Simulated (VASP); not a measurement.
A run of VASP 6.6.1 is set up as follows.

The input INCAR:

```
SYSTEM = HfB2
ALGO = Normal
EDIFF = 1E-6
ENCUT = 500
GGA = PE
GGA_COMPAT = .False.
ISIF = 2
ISMEAR = 0
LASPH = .True.
LCHARG = .False.
LREAL = .False.
LWAVE = .False.
NBANDS = 44
NELM = 120
PREC = Accurate
SIGMA = 0.2
```

File KPOINTS:

```
k-points
0
Gamma
  4 4 4
  0 0 0
```

POSCAR

```
HfB2
1.0
    4.9766111562      0.0000000000      0.0000000000
    0.0000000000      4.9766111562      0.0000000000
    0.0000000000      0.0000000000      8.2550200849
Hf B
4 8
Direct
    0.5000000000      0.5000000000      0.2500000000
    0.5000000000      0.5000000000      0.7500000000
    1.0000000000      1.0000000000      0.5000000000
    0.0000000000      0.0000000000      0.0000000000
    0.1713613700      0.1713613700      0.2500000000
    0.1713613700      0.1713613700      0.7500000000
    0.8286386300      0.8286386300      0.2500000000
    0.8286386300      0.8286386300      0.7500000000
    0.8286386300      0.1713613700      0.2500000000
    0.8286386300      0.1713613700      0.7500000000
    0.1713613700      0.8286386300      0.2500000000
    0.1713613700      0.8286386300      0.7500000000
```

Potentials or basis: VASP PAW PBE potentials, release 64 (Hf_pv, B).

Run with:

```console
$ cat potpaw_PBE.64/Hf_pv/POTCAR potpaw_PBE.64/B/POTCAR > POTCAR
$ mpirun -np 1 vasp_std > vasp.out
```

(1) Predict the largest force.

(2) What does it give for the pressure?

(3) Estimate the band gap on the k mesh.

## Answers

(1) 0.024 eV/Å.

(2) 0.0 GPa.

(3) zero (bands 32 and 33 overlap by 0.87 eV).

Caveat: spin-orbit coupling is left out, which moves the levels of the heavy elements.

The PBE single point behind this (12 atoms in its input) took 4.4 min on one MPI rank of Intel Xeon (Emerald Rapids). The host was shared with other jobs.
